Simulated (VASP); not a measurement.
Input of a VASP 6.6.1 run:

Contents of INCAR:

```
SYSTEM = CuO2
ALGO = Normal
EDIFF = 1E-7
ENCUT = 520
GGA = PE
ISIF = 2
ISMEAR = 0
LASPH = .TRUE.
LCHARG = .TRUE.
LELF = .TRUE.
LREAL = .FALSE.
LVHAR = .TRUE.
LWAVE = .FALSE.
NBANDS = 32
NELM = 100
PREC = Accurate
SIGMA = 0.01
```

The input KPOINTS:

```
k-points
0
G
  12 12 8
  0 0 0
```

The input POSCAR:

```
CuO2
1.0
    4.1916672103      0.0000000000      0.0000000000
   -2.0958336051      3.6300902883      0.0000000000
    0.0000000000      0.0000000000      4.7832154156
Cu O
2 4
Direct
    0.0000000000      0.0000000000      0.5000000000
    0.0000000000      0.0000000000      0.0000000000
    0.3333333333      0.6666666667      0.6400089005
    0.6666666667      0.3333333333      0.6400089005
    0.6666666667      0.3333333333      0.3599910995
    0.3333333333      0.6666666667      0.3599910995
```

Potentials or basis: VASP PAW PBE potentials, release 64 (Cu, O).

Command:

```sh
$ cat potpaw_PBE.64/Cu/POTCAR potpaw_PBE.64/O/POTCAR > POTCAR
$ mpirun -np 1 vasp_std > vasp.out
```

**Question.** Predict the band gap on the k mesh.

**Answer.** 0.08 eV.

**Question.** Predict the largest force.

**Answer.** 0.460 eV/Å.

**Question.** Estimate the pressure.

**Answer.** 0.8 GPa.

Forces in eV/Å, atoms in the order of the input:
```
Cu   0.000  0.000  0.000
Cu   0.000  0.000  0.000
O    0.000  0.000  0.460
O    0.000  0.000  0.460
O    0.000  0.000 -0.460
O    0.000  0.000 -0.460
```

A k mesh can miss the band edges.

The PBE single point behind this (6 atoms in its input) took 7.5 min of wall time on one MPI rank of Intel Xeon 8481C. The host was shared with other jobs, which can slow a run.
